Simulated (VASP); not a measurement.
# Sr (Pm-3m) in VASP: notebook

The runs below take Sr through single point, with LDA.

All numbers are computed with VASP 6.6.1; they aren't measurements. Logs are shortened: lines on timing, memory, paths and dates and some standing lists are left out, and cuts for length are marked.

## 1. The cell of the first run

Symmetry: Pm-3m, No. 221, cubic system. The conventional cell has a = 3.810 Å, b = 3.810 Å, c = 3.810 Å, α = 90.00°, β = 90.00°, γ = 90.00°. Sr (site symmetry m-3m) has 6 Sr at 3.81 Å within 5.0 Å.

This isn't the form of Sr at room conditions, which is fcc.

## 2. Single point, LDA (55.30 Å³/atom)

File INCAR:

```
SYSTEM = Sr
PREC = Accurate
ENCUT = 500
EDIFF = 1E-6
ISMEAR = -1
SIGMA = 0.1
LREAL = .False.
LASPH = .True.
NELM = 120
ALGO = Normal
ISIF = 2
LWAVE = .False.
LCHARG = .True.
LELF = .True.
LVHAR = .True.
NBANDS = 11
GGA_COMPAT = .False.
```

File KPOINTS:

```
regular mesh
0
Gamma
  10 10 10
  0 0 0
```

File POSCAR:

```
Sr
1.0
    3.8098837045      0.0000000000      0.0000000000
    0.0000000000      3.8098837045      0.0000000000
    0.0000000000      0.0000000000      3.8098837045
Sr
1
Direct
    0.0000000000      0.0000000000      0.0000000000
```

Potentials or basis: VASP PAW LDA potentials, release 64 (Sr_sv).

Launch:

```
cat potpaw_LDA.64/Sr_sv/POTCAR > POTCAR
mpirun -np 1 vasp_std > vasp.out
```

OUTCAR:

```text
SYSTEM = Sr
   PREC = Accurate
   ENCUT = 500
   EDIFF = 1E-6
   ISMEAR = -1
   LREAL = .False.
   LASPH = .True.
   NELM = 120
   ISIF = 2

 ion  position               nearest neighbor table
   1  0.000  0.000  0.000-

  LATTYP: Found a simple cubic cell.
 ALAT       =     3.8098837045

  Lattice vectors:

 A1 = (   3.8098837045,   0.0000000000,   0.0000000000)
 A2 = (   0.0000000000,   3.8098837045,   0.0000000000)
 A3 = (   0.0000000000,   0.0000000000,   3.8098837045)

Analysis of symmetry for initial positions (statically):
=====================================================================
 Subroutine PRICEL returns:
 Original cell was already a primitive cell.

 Routine SETGRP: Setting up the symmetry group for a
 simple cubic supercell.

 Subroutine GETGRP returns: Found 48 space group operations
 (whereof 48 operations were pure point group operations)
 out of a pool of 48 trial point group operations.

The static configuration has the point symmetry O_h .

Analysis of symmetry for dynamics (positions and initial velocities):
=====================================================================
 Subroutine PRICEL returns:
 Original cell was already a primitive cell.

 Routine SETGRP: Setting up the symmetry group for a
 simple cubic supercell.

 Subroutine GETGRP returns: Found 48 space group operations
 (whereof 48 operations were pure point group operations)
 out of a pool of 48 trial point group operations.

The dynamic configuration has the point symmetry O_h .

 Subroutine INISYM returns: Found 48 space group operations
 (whereof 48 operations are pure point group operations),
 and found     1 'primitive' translations

----------------------------------------------------------------------------------------

                                     Primitive cell

  volume of cell :      55.3013

  direct lattice vectors                    reciprocal lattice vectors
     3.809883704  0.000000000  0.000000000     0.262475203  0.000000000  0.000000000
     0.000000000  3.809883704  0.000000000     0.000000000  0.262475203  0.000000000
     0.000000000  0.000000000  3.809883704     0.000000000  0.000000000  0.262475203

  length of vectors
     3.809883704  3.809883704  3.809883704     0.262475203  0.262475203  0.262475203

  position of ions in fractional coordinates (direct lattice)
     0.000000000  0.000000000  0.000000000

  ion indices of the primitive-cell ions
   primitive index   ion index
                 1           1

----------------------------------------------------------------------------------------

 KPOINTS: regular mesh

Automatic generation of k-mesh.
 Grid dimensions read from file:
 generate k-points for:   10   10   10

 Generating k-lattice:

  Cartesian coordinates                     Fractional coordinates (reciprocal lattice)
     0.026247520  0.000000000  0.000000000     0.100000000  0.000000000  0.000000000
     0.000000000  0.026247520  0.000000000     0.000000000  0.100000000  0.000000000
     0.000000000  0.000000000  0.026247520     0.000000000  0.000000000  0.100000000

  Length of vectors
     0.026247520  0.026247520  0.026247520

  Shift w.r.t. Gamma in fractional coordinates (k-lattice)
     0.000000000  0.000000000  0.000000000

 Subroutine IBZKPT returns following result:
 ===========================================

 Found     56 irreducible k-points:

 Following reciprocal coordinates:
            Coordinates               Weight
  0.000000  0.000000  0.000000      1.000000
  0.100000  0.000000  0.000000      6.000000
  0.200000  0.000000  0.000000      6.000000
  0.300000  0.000000  0.000000      6.000000
  0.400000  0.000000  0.000000      6.000000
  0.500000  0.000000  0.000000      3.000000
[... 16 lines left out ...]
  0.200000  0.100000  0.100000     24.000000
  0.300000  0.100000  0.100000     24.000000
 [... further k-points ...]
   k-points           NKPTS =     56   k-points in BZ     NKDIM =     56   number of bands    NBANDS=     11
   number of dos      NEDOS =    301   number of ions     NIONS =      1
   total plane-waves  NPLWV =  21952
   dimension x,y,z NGX =    28 NGY =   28 NGZ =   28
   dimension x,y,z NGXF=    56 NGYF=   56 NGZF=   56
   ions per type =               1
   NGX,Y,Z   is equivalent  to a cutoff of  12.22, 12.22, 12.22 a.u.
   NGXF,Y,Z  is equivalent  to a cutoff of  24.44, 24.44, 24.44 a.u.
 SYSTEM =  Sr
   PREC   = accura    normal or accurate (medium, high low for compatibility)
   ISTART =      0    job   : 0-new  1-cont  2-samecut
   ICHARG =      2    charge: 1-file 2-atom 10-const
   ISPIN  =      1    spin polarized calculation?
   LNONCOLLINEAR =      F non collinear calculations
   LSORBIT =      F    spin-orbit coupling
   LASPH  =      T    aspherical Exc in radial PAW
   ENCUT  =  500.0 eV  36.75 Ry    6.06 a.u.   6.95  6.95  6.95*2*pi/ulx,y,z
   NELM   =    120;   NELMIN=  2; NELMDL= -5     # of ELM steps
   EDIFF  = 0.1E-05   stopping-criterion for ELM
   LREAL  =      F    real-space projection
   EDIFFG = 0.1E-04   stopping-criterion for IOM
   NSW    =      0    number of steps for IOM
   IBRION =     -1    ionic relax: 0-MD 1-quasi-New 2-CG
   NFREE  =      0    steps in history (QN), initial steepest desc. (CG)
   ISIF   =      2    stress and relaxation
   ISYM   =      2    0-nonsym 1-usesym 2-fastsym
   POTIM  = 0.5000    time-step for ionic-motion
   TEBEG  =    0.0;   TEEND  =   0.0 temperature during run
   PSTRESS=    0.0 pullay stress
   NELECT =      10.0000    total number of electrons
   NUPDOWN=      -1.0000    fix difference up-down
   EMIN   =  10.00;   EMAX   =-10.00  energy-range for DOS
   EFERMI =   0.00;   METHOD = LEGACY
   ISMEAR =    -1;   SIGMA  =   0.10  broadening in eV -4-tet -1-fermi 0-gaus
   EFERMI_NEDOS =   21; number of points for ismear=-14 and -15
   IALGO  =     38    algorithm
   IMIX   =      4    mixing-type and parameters
     AMIX     =   0.40;   BMIX     =  1.00
     AMIX_MAG =   1.60;   BMIX_MAG =  1.00
  volume/ion in A,a.u.               =      55.30       373.19
  Fermi-wavevector in a.u.,A,eV,Ry     =   0.925756  1.749425 11.660517  0.857024
  Thomas-Fermi vector in A             =   2.051645
   LORBIT       =      0    0 simple, 1 ext, 2 COOP (PROOUT), +10 PAW based schemes
   GGA     = CA    functional components
   LHFCALC =     F    Hartree Fock is set to
   AEXX    =    0.0000 exact exchange contribution
   IVDW    =     0    specifies the selected vdW correction
   LEPSILON=     F    determine dielectric tensor
   LRPA    =     F    only Hartree local field effects (RPA)
 non-spin polarized calculation
  energy-cutoff  :      500.00
  volume of cell :       55.30
 maximum number of plane-waves:      1422
 NGX is ok and might be reduce to    28

 number of electron      10.0000000 magnetization

 Free energy of the ion-electron system (eV)
  ---------------------------------------------------
  ext. energy  EPLUGINS =         0.00000000
  ---------------------------------------------------
  free energy    TOTEN  =        -1.51645703 eV

  energy without entropy =       -1.47610996  energy(sigma->0) =       -1.49628350

 E-fermi :   1.2391     XC(G=0):  -7.5196

 val. band max:        1.1735312290   @ k =   0.5000   0.0000   0.0000
 cond. band min:       1.2406082182   @ k =   0.4000   0.4000   0.3000
 fundamental gap:      0.0670769892
 Fermi energy:         1.2390529187

 k-point     1 :       0.0000    0.0000    0.0000
  band No.  band energies     occupation
      1     -35.3433      2.00000
      2     -17.2793      2.00000
      3     -17.2793      2.00000
      4     -17.2793      2.00000
      5      -2.2148      2.00000
      6       1.8567      0.00415
      7       1.8567      0.00415
      8       6.2189      0.00000
      9       6.2189      0.00000
     10       6.2189      0.00000
     11       8.7907      0.00000

 k-point     2 :       0.1000    0.0000    0.0000
  band No.  band energies     occupation
      1     -35.3413      2.00000
      2     -17.3108      2.00000
      3     -17.2766      2.00000
      4     -17.2766      2.00000
      5      -2.0795      2.00000
      6       1.9033      0.00260
      7       1.9287      0.00202
      8       5.9065      0.00000
      9       5.9065      0.00000
     10       6.2373      0.00000
     11       8.1493      0.00000

 k-point     3 :       0.2000    0.0000    0.0000
  band No.  band energies     occupation
      1     -35.3360      2.00000
      2     -17.3921      2.00000
      3     -17.2697      2.00000
      4     -17.2697      2.00000
      5      -1.6957      2.00000
      6       2.0314      0.00072
      7       2.0556      0.00057
      8       5.3159      0.00000
      9       5.3159      0.00000
     10       6.2860      0.00000
     11       7.2371      0.00000

 k-point     4 :       0.3000    0.0000    0.0000
  band No.  band energies     occupation
      1     -35.3294      2.00000
      2     -17.4903      2.00000
      3     -17.2611      2.00000
      4     -17.2611      2.00000
      5      -1.1226      2.00000
      6       1.9776      0.00124
      7       2.2041      0.00013
      8       4.7851      0.00000
      9       4.7851      0.00000
     10       6.3478      0.00000
     11       6.8630      0.00000

 k-point     5 :       0.4000    0.0000    0.0000
  band No.  band energies     occupation
      1     -35.3240      2.00000
      2     -17.5681      2.00000
      3     -17.2542      2.00000
      4     -17.2542      2.00000
      5      -0.4613      2.00000
      6       1.5440      0.09050
      7       2.3581      0.00003
      8       4.4365      0.00000
      9       4.4365      0.00000
     10       6.3992      0.00000
     11       7.1848      0.00000
[... 211 lines left out ...]
 k-point    21 :       0.5000    0.5000    0.0000
  band No.  band energies     occupation
      1     -35.3012      2.00000
      2     -17.5556      2.00000
      3     -17.5556      2.00000
      4     -17.2251      2.00000
      5       0.7349      1.98715
      6       1.8758      0.00343
      7       3.6580      0.00000
      8       3.6580      0.00000
      9       4.7528      0.00000
     10       4.7528      0.00000
     11       7.3660      0.00000

 k-point    22 :       0.1000    0.1000    0.1000
  band No.  band energies     occupation
      1     -35.3372      2.00000
      2     -17.3083      2.00000
      3     -17.3037      2.00000
      4     -17.3037      2.00000
      5      -1.8111      2.00000
      6       2.0432      0.00064
      7       2.0432      0.00064
      8       5.3768      0.00000
      9       5.7048      0.00000
     10       5.7048      0.00000
     11       8.6845      0.00000

 k-point    23 :       0.2000    0.1000    0.1000
  band No.  band energies     occupation
      1     -35.3319      2.00000
      2     -17.3860      2.00000
      3     -17.2993      2.00000
      4     -17.2965      2.00000
      5      -1.4321      2.00000
      6       2.1734      0.00017
      7       2.1945      0.00014
      8       4.8410      0.00000
      9       5.0664      0.00000
     10       5.7378      0.00000
     11       7.9551      0.00000

 k-point    24 :       0.3000    0.1000    0.1000
  band No.  band energies     occupation
      1     -35.3254      2.00000
      2     -17.4833      2.00000
      3     -17.2903      2.00000
      4     -17.2876      2.00000
      5      -0.8657      2.00000
      6       2.0927      0.00039
      7       2.3571      0.00003
      8       4.4779      0.00000
      9       4.5384      0.00000
     10       5.8249      0.00000
     11       7.3783      0.00000

 [... further k-points ...]

------------------------ aborting loop because EDIFF is reached ----------------------------------------

  FORCE on cell =-STRESS in cart. coord.  units (eV):
  Direction    XX          YY          ZZ          XY          YZ          ZX
  --------------------------------------------------------------------------------------
  -------------------------------------------------------------------------------------
  Total       -0.2953716     -0.2953716     -0.2953716      0.0000000     -0.0000000      0.0000000
  in kB       -8.5574473     -8.5574473     -8.5574473      0.0000000     -0.0000000      0.0000000
  external PRESSURE =      -8.5574473 kB  Pullay stress =       0.0000000 kB

 VOLUME and BASIS-vectors are now :
 -----------------------------------------------------------------------------
  energy-cutoff  :      500.00
  volume of cell :       55.30
      direct lattice vectors                 reciprocal lattice vectors
     3.809883704  0.000000000  0.000000000     0.262475203  0.000000000  0.000000000
     0.000000000  3.809883704  0.000000000     0.000000000  0.262475203  0.000000000
     0.000000000  0.000000000  3.809883704     0.000000000  0.000000000  0.262475203

 POSITION                                       TOTAL-FORCE (eV/Angst)
 -----------------------------------------------------------------------------------
      0.00000      0.00000      0.00000         0.000000      0.000000      0.000000
 -----------------------------------------------------------------------------------
    total drift:                               -0.000000     -0.000000     -0.000000

  FREE ENERGIE OF THE ION-ELECTRON SYSTEM (eV)
  ---------------------------------------------------
  free  energy   TOTEN  =        -1.5164570274 eV

  energy  without entropy=       -1.4761099633  energy(sigma->0) =       -1.49628350
```

Wall time 25 s (1 thread of Intel Xeon (Emerald Rapids), shared host); peak memory 0.16 GiB.

What came out:

- Free energy: -1.5165 eV
- Pressure: -0.9 GPa
- Band gap on the k mesh: zero (bands 5 and 6 overlap by 0.69 eV)

## 3. Single point, LDA (51.35 Å³/atom)

This run uses another cell than the first one, of 51.35 Å³/atom.

File INCAR:

```
SYSTEM = Sr
  PREC = Accurate
  ENCUT = 500
  EDIFF = 1E-6
  ISMEAR = -1
  SIGMA = 0.1
  LREAL = .False.
  LASPH = .True.
  NELM = 120
  ALGO = Normal
  ISIF = 2
  LWAVE = .False.
  LCHARG = .True.
  LELF = .True.
  LVHAR = .True.
  NBANDS = 11
  GGA_COMPAT = .False.
```

KPOINTS is that of step 2.

File POSCAR:

```
Sr
1.0
    3.7169223758      0.0000000000      0.0000000000
    0.0000000000      3.7169223758      0.0000000000
    0.0000000000      0.0000000000      3.7169223758
Sr
1
Direct
    0.0000000000      0.0000000000      0.0000000000
```

Potentials or basis: VASP PAW LDA potentials, release 64 (Sr_sv).

Launch:

```
cat potpaw_LDA.64/Sr_sv/POTCAR > POTCAR
mpirun -np 1 vasp_std > vasp.out
```

Run time: 20 s. Hardware: 1 thread of Intel Xeon 8481C, shared host; peak memory 0.15 GiB.

The run converged. Its results:

```
Free energy            : -1.5317 eV
Pressure               : -0.4 GPa
Band gap on the k mesh : zero (bands 5 and 6 overlap by 0.63 eV)
```

Levels at points of the mesh, in eV from the Fermi level:
```
           k point  band 1  band 2  band 3  band 4  band 5  band 6  band 7  band 8  band 9  band 10
(0.00, 0.00, 0.00)  -36.48  -18.38  -18.38  -18.38   -3.54    0.59    0.59    5.29    5.29     5.29
(0.50, 0.00, 0.00)  -36.45  -18.78  -18.35  -18.35   -1.25    0.01    1.20    3.22    3.22     5.52
(0.50, 0.50, 0.00)  -36.42  -18.73  -18.73  -18.31   -0.63    0.73    2.68    2.68    3.69     3.69
(0.50, 0.50, 0.50)  -36.39  -18.68  -18.68  -18.68    0.45    0.45    0.45    4.80    5.78     5.78
```

(Continued in part 2 of 2.)

The gap in the log of VASP goes by the Fermi energy; the results here count the filled bands.